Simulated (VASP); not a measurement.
# BaPtPbSe3 (P3m1) in VASP: a series of runs

Runs on BaPtPbSe3. Level: PBE. Tasks: single point, relaxation of cell and atoms.

All numbers are computed with VASP 6.6.1; they aren't measurements. Logs are shortened: lines on timing, memory, paths and dates and some standing lists are left out, and cuts for length are marked.

## Step 1: The cell of the first run

The structure is trigonal, space group P3m1 (No. 156). The conventional cell has a = 4.318 Å, b = 4.318 Å, c = 10.160 Å, α = 90.00°, β = 90.00°, γ = 120.00°. Ba (site symmetry 3m) has 7 Se at 3.24 to 4.18 Å and 3 Pt at 3.85 Å and 6 Ba at 4.32 Å within 4.4 Å. Within 3.5 Å of Pt (site symmetry 3m) lie 6 Se at 2.64 to 2.79 Å. Pb (site symmetry 3m) has 7 Se at 3.08 to 4.21 Å and 3 Pt at 4.17 Å and 6 Pb at 4.32 Å within 4.4 Å. Se (site symmetry 3m) has 3 Pb at 3.08 Å and 3 Ba at 3.25 Å within 4.1 Å. Within 3.7 Å of Se (site symmetry 3m) lie 3 Pt at 2.79 Å and 3 Pb at 3.25 Å and 3 Se at 3.27 Å. Se (site symmetry 3m) has 3 Pt at 2.64 Å and 3 Ba at 3.24 Å and 3 Se at 3.27 Å within 3.5 Å.

The cell was generated, and may not be a known phase.

## Step 2: Single point, PBE

File INCAR:

```
SYSTEM = BaPtPbSe3
PREC = Accurate
ENCUT = 500
EDIFF = 1E-6
ISMEAR = 0
SIGMA = 0.15
LREAL = .False.
LASPH = .True.
NELM = 120
ALGO = Normal
ISIF = 2
LWAVE = .False.
LCHARG = .False.
GGA = PE
NBANDS = 35
GGA_COMPAT = .False.
```

File KPOINTS:

```
regular mesh
0
Gamma
  3 3 1
  0 0 0
```

File POSCAR:

```
BaPtPbSe3
1.0
    4.3180866110     -0.0000000029      0.0000000000
   -2.1590433030      3.7395727023      0.0000000000
    0.0000000000      0.0000000000     10.1603926665
Ba Pt Pb Se
1 1 1 3
Direct
    0.3333333333      0.6666666667      0.6361821909
    0.6666666667      0.3333333333      0.3476023327
    0.0000000000      0.0000000000      1.0186159541
    0.6666666667      0.3333333333      0.8406393674
    0.3333333333      0.6666666667      0.2243883300
    0.0000000000      0.0000000000      0.4325708048
```

Potentials or basis: VASP PAW PBE potentials, release 64 (Ba_sv, Pt, Pb_d, Se).

The run is started by

```console
$ cat potpaw_PBE.64/Ba_sv/POTCAR potpaw_PBE.64/Pt/POTCAR potpaw_PBE.64/Pb_d/POTCAR potpaw_PBE.64/Se/POTCAR > POTCAR
$ mpirun -np 1 vasp_std > vasp.out
```

OUTCAR:

```text
SYSTEM = BaPtPbSe3
   PREC = Accurate
   ENCUT = 500
   EDIFF = 1E-6
   ISMEAR = 0
   LREAL = .False.
   LASPH = .True.
   NELM = 120
   ISIF = 2
   GGA = PE

 ion  position               nearest neighbor table
   1  0.333  0.667  0.636-   6 3.24   6 3.24   6 3.24   4 3.25   4 3.25   4 3.25   2 3.85   2 3.85
                             2 3.85
   2  0.667  0.333  0.348-   6 2.64   6 2.64   6 2.64   5 2.79   5 2.79   5 2.79   1 3.85   1 3.85
                             1 3.85
   3  0.000  0.000  0.019-   4 3.08   4 3.08   4 3.08   5 3.25   5 3.25   5 3.25
   4  0.667  0.333  0.841-   3 3.08   3 3.08   3 3.08   1 3.25   1 3.25   1 3.25
   5  0.333  0.667  0.224-   2 2.79   2 2.79   2 2.79   3 3.25   3 3.25   3 3.25
   6  0.000  0.000  0.433-   2 2.64   2 2.64   2 2.64   1 3.24   1 3.24   1 3.24

  LATTYP: Found a hexagonal cell.
 ALAT       =     4.3180866110
 C/A-ratio  =     2.3529849171

  Lattice vectors:

 A1 = (   4.3180866110,  -0.0000000029,   0.0000000000)
 A2 = (  -2.1590433030,   3.7395727023,   0.0000000000)
 A3 = (   0.0000000000,   0.0000000000,  10.1603926665)

Analysis of symmetry for initial positions (statically):
=====================================================================
 Subroutine PRICEL returns:
 Original cell was already a primitive cell.

 Routine SETGRP: Setting up the symmetry group for a
 hexagonal supercell.

 Subroutine GETGRP returns: Found  6 space group operations
 (whereof  6 operations were pure point group operations)
 out of a pool of 24 trial point group operations.

The static configuration has the point symmetry C_3v.

Analysis of symmetry for dynamics (positions and initial velocities):
=====================================================================
 Subroutine PRICEL returns:
 Original cell was already a primitive cell.

 Routine SETGRP: Setting up the symmetry group for a
 hexagonal supercell.

 Subroutine GETGRP returns: Found  6 space group operations
 (whereof  6 operations were pure point group operations)
 out of a pool of 24 trial point group operations.

The dynamic configuration has the point symmetry C_3v.

 Subroutine INISYM returns: Found  6 space group operations
 (whereof  6 operations are pure point group operations),
 and found     1 'primitive' translations

----------------------------------------------------------------------------------------

                                     Primitive cell

  volume of cell :     164.0680

  direct lattice vectors                    reciprocal lattice vectors
     4.318086611 -0.000000003  0.000000000     0.231584053  0.133705115  0.000000000
    -2.159043303  3.739572702  0.000000000     0.000000000  0.267410231  0.000000000
     0.000000000  0.000000000 10.160392666     0.000000000  0.000000000  0.098421393

  length of vectors
     4.318086611  4.318086611 10.160392666     0.267410231  0.267410231  0.098421393

  position of ions in fractional coordinates (direct lattice)
     0.333333333  0.666666667  0.636182191
     0.666666667  0.333333333  0.347602333
     0.000000000  0.000000000  0.018615954
     0.666666667  0.333333333  0.840639367
     0.333333333  0.666666667  0.224388330
     0.000000000  0.000000000  0.432570805

  ion indices of the primitive-cell ions
   primitive index   ion index
                 1           1
                 2           2
                 3           3
                 4           4
                 5           5
                 6           6

----------------------------------------------------------------------------------------

 KPOINTS: regular mesh

Automatic generation of k-mesh.
 Grid dimensions read from file:
 generate k-points for:    3    3    1

 Generating k-lattice:

  Cartesian coordinates                     Fractional coordinates (reciprocal lattice)
     0.077194684  0.044568372  0.000000000     0.333333333  0.000000000  0.000000000
     0.000000000  0.089136744  0.000000000     0.000000000  0.333333333  0.000000000
     0.000000000  0.000000000  0.098421393     0.000000000  0.000000000  1.000000000

  Length of vectors
     0.089136744  0.089136744  0.098421393

  Shift w.r.t. Gamma in fractional coordinates (k-lattice)
     0.000000000  0.000000000  0.000000000

 Subroutine IBZKPT returns following result:
 ===========================================

 Found      3 irreducible k-points:

 Following reciprocal coordinates:
            Coordinates               Weight
  0.000000  0.000000  0.000000      1.000000
  0.333333  0.000000  0.000000      6.000000
  0.333333  0.333333  0.000000      2.000000
   k-points           NKPTS =      3   k-points in BZ     NKDIM =      3   number of bands    NBANDS=     35
   number of dos      NEDOS =    301   number of ions     NIONS =      6
   total plane-waves  NPLWV =  81920
   dimension x,y,z NGX =    32 NGY =   32 NGZ =   80
   dimension x,y,z NGXF=    64 NGYF=   64 NGZF=  160
   ions per type =               1   1   1   3
   NGX,Y,Z   is equivalent  to a cutoff of  12.32, 12.32, 13.09 a.u.
   NGXF,Y,Z  is equivalent  to a cutoff of  24.64, 24.64, 26.18 a.u.
 SYSTEM =  BaPtPbSe3
   PREC   = accura    normal or accurate (medium, high low for compatibility)
   ISTART =      0    job   : 0-new  1-cont  2-samecut
   ICHARG =      2    charge: 1-file 2-atom 10-const
   ISPIN  =      1    spin polarized calculation?
   LNONCOLLINEAR =      F non collinear calculations
   LSORBIT =      F    spin-orbit coupling
   LASPH  =      T    aspherical Exc in radial PAW
   ENCUT  =  500.0 eV  36.75 Ry    6.06 a.u.   7.87  7.87 18.52*2*pi/ulx,y,z
   NELM   =    120;   NELMIN=  2; NELMDL= -5     # of ELM steps
   EDIFF  = 0.1E-05   stopping-criterion for ELM
   LREAL  =      F    real-space projection
   EDIFFG = 0.1E-04   stopping-criterion for IOM
   NSW    =      0    number of steps for IOM
   IBRION =     -1    ionic relax: 0-MD 1-quasi-New 2-CG
   NFREE  =      0    steps in history (QN), initial steepest desc. (CG)
   ISIF   =      2    stress and relaxation
   ISYM   =      2    0-nonsym 1-usesym 2-fastsym
   POTIM  = 0.5000    time-step for ionic-motion
   TEBEG  =    0.0;   TEEND  =   0.0 temperature during run
   PSTRESS=    0.0 pullay stress
   NELECT =      52.0000    total number of electrons
   NUPDOWN=      -1.0000    fix difference up-down
   EMIN   =  10.00;   EMAX   =-10.00  energy-range for DOS
   EFERMI =   0.00;   METHOD = LEGACY
   ISMEAR =     0;   SIGMA  =   0.15  broadening in eV -4-tet -1-fermi 0-gaus
   EFERMI_NEDOS =   21; number of points for ismear=-14 and -15
   IALGO  =     38    algorithm
   IMIX   =      4    mixing-type and parameters
     AMIX     =   0.40;   BMIX     =  1.00
     AMIX_MAG =   1.60;   BMIX_MAG =  1.00
  volume/ion in A,a.u.               =      27.34       184.53
  Fermi-wavevector in a.u.,A,eV,Ry     =   1.116181  2.109276 16.950958  1.245860
  Thomas-Fermi vector in A             =   2.252793
   LORBIT       =      0    0 simple, 1 ext, 2 COOP (PROOUT), +10 PAW based schemes
   GGA     = PE    functional components
   LHFCALC =     F    Hartree Fock is set to
   AEXX    =    0.0000 exact exchange contribution
   IVDW    =     0    specifies the selected vdW correction
   LEPSILON=     F    determine dielectric tensor
   LRPA    =     F    only Hartree local field effects (RPA)
 non-spin polarized calculation
 Gauss-broadening in eV      SIGMA  =   0.15
  energy-cutoff  :      500.00
  volume of cell :      164.07
 maximum number of plane-waves:      4164
 NGX is ok and might be reduce to    32

 number of electron      51.9999996 magnetization

 Free energy of the ion-electron system (eV)
  ---------------------------------------------------
  ext. energy  EPLUGINS =         0.00000000
  ---------------------------------------------------
  free energy    TOTEN  =       -26.53487150 eV

  energy without entropy =      -26.49925269  energy(sigma->0) =      -26.51706210

 E-fermi :   5.0965     XC(G=0):  -9.6544

 val. band max:        5.0734521405   @ k =   0.3333   0.3333   0.0000
 cond. band min:       5.3163025248   @ k =   0.3333   0.0000   0.0000
 fundamental gap:      0.2428503843
 Fermi energy:         5.0964724407

 k-point     1 :       0.0000    0.0000    0.0000
  band No.  band energies     occupation
      1     -23.1620      2.00000
      2     -12.4040      2.00000
      3     -12.4040      2.00000
      4     -12.3761      2.00000
      5     -12.3656      2.00000
      6     -12.3656      2.00000
[... 27 lines left out ...]
     34       7.8780      0.00000
     35       8.9634      0.00000

 k-point     2 :       0.3333    0.0000    0.0000
  band No.  band energies     occupation
      1     -23.1245      2.00000
      2     -12.4267      2.00000
      3     -12.3865      2.00000
      4     -12.3796      2.00000
      5     -12.3673      2.00000
      6     -12.3590      2.00000
[... 27 lines left out ...]
     34       9.2534      0.00000
     35       9.3609      0.00000

 k-point     3 :       0.3333    0.3333    0.0000
  band No.  band energies     occupation
      1     -23.1056      2.00000
      2     -12.4145      2.00000
      3     -12.3993      2.00000
      4     -12.3768      2.00000
      5     -12.3760      2.00000
      6     -12.3544      2.00000
[... 27 lines left out ...]
     34       8.9315      0.00000
     35      10.4963      0.00000

------------------------ aborting loop because EDIFF is reached ----------------------------------------

  FORCE on cell =-STRESS in cart. coord.  units (eV):
  Direction    XX          YY          ZZ          XY          YZ          ZX
  --------------------------------------------------------------------------------------
  -------------------------------------------------------------------------------------
  Total        0.3105434      0.3105434      0.3941036     -0.0000000     -0.0000000      0.0000000
  in kB        3.0325579      3.0325579      3.8485498     -0.0000000     -0.0000000      0.0000000
  external PRESSURE =       3.3045552 kB  Pullay stress =       0.0000000 kB

 VOLUME and BASIS-vectors are now :
 -----------------------------------------------------------------------------
  energy-cutoff  :      500.00
  volume of cell :      164.07
      direct lattice vectors                 reciprocal lattice vectors
     4.318086611 -0.000000003  0.000000000     0.231584053  0.133705115  0.000000000
    -2.159043303  3.739572702  0.000000000     0.000000000  0.267410231  0.000000000
     0.000000000  0.000000000 10.160392666     0.000000000  0.000000000  0.098421393

 POSITION                                       TOTAL-FORCE (eV/Angst)
 -----------------------------------------------------------------------------------
      0.00000      2.49305      6.46386         0.000000     -0.000000     -0.037280
      2.15904      1.24652      3.53178         0.000000      0.000000     -0.011823
      0.00000      0.00000      0.18915        -0.000000      0.000000      0.013140
      2.15904      1.24652      8.54123        -0.000000      0.000000      0.109140
      0.00000      2.49305      2.27987        -0.000000      0.000000      0.001050
      0.00000      0.00000      4.39509        -0.000000     -0.000000     -0.074226
 -----------------------------------------------------------------------------------
    total drift:                                0.000000      0.000000     -0.000183

  FREE ENERGIE OF THE ION-ELECTRON SYSTEM (eV)
  ---------------------------------------------------
  free  energy   TOTEN  =       -26.5348715033 eV

  energy  without entropy=      -26.4992526926  energy(sigma->0) =      -26.51706210
```

Run time: 55 s. Hardware: 1 thread of Intel Xeon 8259CL, shared host; peak memory 0.24 GiB.

Results:

| Item | Value |
| --- | --- |
| Free energy | -26.5349 eV |
| Pressure | 0.3 GPa |
| Largest force | 0.109 eV/Å |
| Band gap on the k mesh | zero (bands 26 and 27 overlap by 0.45 eV) |

Forces on the atoms (eV/Å):
```
Ba   0.000  0.000 -0.037
Pt   0.000  0.000 -0.012
Pb   0.000  0.000  0.013
Se   0.000  0.000  0.109
Se   0.000  0.000  0.001
Se   0.000  0.000 -0.074
```

Stress tensor (GPa, compression positive):
```
0.30 0.00 0.00
0.00 0.30 0.00
0.00 0.00 0.38
```

Caveat: the k points lie up to 0.62 Å⁻¹ apart; spin-orbit coupling is left out, which moves the levels of the heavy elements.

## Step 3: Relaxation of cell and atoms, PBE

This run uses another cell than the first one, of 29.23 Å³/atom.

File INCAR:

```
SYSTEM = BaPtPbSe3
  PREC = Accurate
  ENCUT = 500
  EDIFF = 1E-7
  ISMEAR = 0
  SIGMA = 0.15
  LREAL = .False.
  LASPH = .True.
  NELM = 120
  ALGO = Normal
  ISIF = 3
  LWAVE = .False.
  LCHARG = .False.
  GGA = PE
  IBRION = 2
  NSW = 36
  EDIFFG = -0.08
  GGA_COMPAT = .False.
  NELMIN = 4
```

File KPOINTS:

```
Automatic mesh
0
Gamma
  3 3 1
  0 0 0
```

File POSCAR:

```
BaPtPbSe3
1.0
    4.3306410500      0.0000000000      0.0000000000
   -2.1653205200      3.7504451600      0.0000000000
    0.0000000000      0.0000000000     10.7975067700
Ba Pt Pb Se
1 1 1 3
Direct
    0.3333333300      0.6666666700      0.6634089900
    0.6666666700      0.3333333300      0.3500950000
    0.0000000000      0.0000000000      0.9994310100
    0.6666666700      0.3333333300      0.8238899700
    0.3333333300      0.6666666700      0.1693140000
    0.0000000000      0.0000000000      0.4938600100
```

Potentials or basis: VASP PAW PBE potentials, release 64 (Ba_sv, Pt, Pb_d, Se).

The run is started by

```console
$ cat potpaw_PBE.64/Ba_sv/POTCAR potpaw_PBE.64/Pt/POTCAR potpaw_PBE.64/Pb_d/POTCAR potpaw_PBE.64/Se/POTCAR > POTCAR
$ mpirun -np 1 vasp_std > vasp.out
```

Wall time 8.5 min (1 thread of Intel Xeon 8259CL, shared host); peak memory 0.27 GiB.

The run converged. Its results:

- Free energy: -26.5384 eV
- Relaxed volume: 27.50 Å³/atom
- Relaxed cell: a = 4.334 Å, b = 4.334 Å, c = 10.142 Å, α = 90.00°, β = 90.00°, γ = 120.00°
- Space group after relaxing (to 0.1 Å): P3m1 (No. 156)
- Energy gained by relaxing: 346.2 meV/atom
- Ionic steps: 12
- Pressure after relaxing: 0.1 GPa
- Largest force after relaxing: 0.070 eV/Å
- Band gap on the k mesh: zero (bands 26 and 27 overlap by 0.42 eV)

Forces on the atoms (eV/Å):
```
Ba   0.000  0.000  0.070
Pt   0.000  0.000  0.050
Pb   0.000  0.000 -0.037
Se   0.000  0.000 -0.047
Se   0.000  0.000 -0.049
Se   0.000  0.000  0.013
```

The path:
```csv
step,energy change (eV),largest force (eV/Å),pressure (GPa),volume (Å³)
1,0.0000,2.7267,-1.08,175.37
2,-0.6193,2.4622,-0.76,170.33
3,-1.5980,1.0086,2.93,155.02
4,-1.8511,0.7054,-2.04,169.38
5,-1.8543,0.7355,-1.60,167.78
6,-2.0129,0.4056,-0.14,164.59
7,-2.0209,0.5308,0.33,163.76
8,-2.0578,0.2651,-0.22,165.51
9,-2.0654,0.1796,-0.56,166.66
10,-2.0688,0.1450,0.82,163.03
11,-2.0724,0.1600,0.23,164.52
12,-2.0770,0.0697,0.06,164.97
```

Final structure:
```xyz
6
Lattice="4.3340 0.0000 0.0000 -2.1670 3.7534 0.0000 0.0000 0.0000 10.1416" Properties=species:S:1:pos:R:3 pbc="T T T"
Ba    0.0000    2.5022    6.4354
Pt    2.1670    1.2511    3.4862
Pb    0.0000    0.0000    0.2129
Se    2.1670    1.2511    8.5701
Se    0.0000    2.5022    2.2878
Se    0.0000    0.0000    4.3616
```

Levels at points of the mesh, in eV from the Fermi level:
| k point | band 24 | band 25 | band 26 | band 27 | band 28 | band 29 |
| --- | --- | --- | --- | --- | --- | --- |
| (0.00, 0.00, 0.00) | -2.09 | -1.99 | 0.38 | 0.38 | 0.96 | 1.74 |

Caveat: the k points lie up to 0.62 Å⁻¹ apart in the final cell; spin-orbit coupling is left out, which moves the levels of the heavy elements; the relaxation stopped at a loose force limit of 0.08 eV/Å, so its end isn't a converged minimum.

The gap in the log of VASP goes by the Fermi energy; the results here count the filled bands.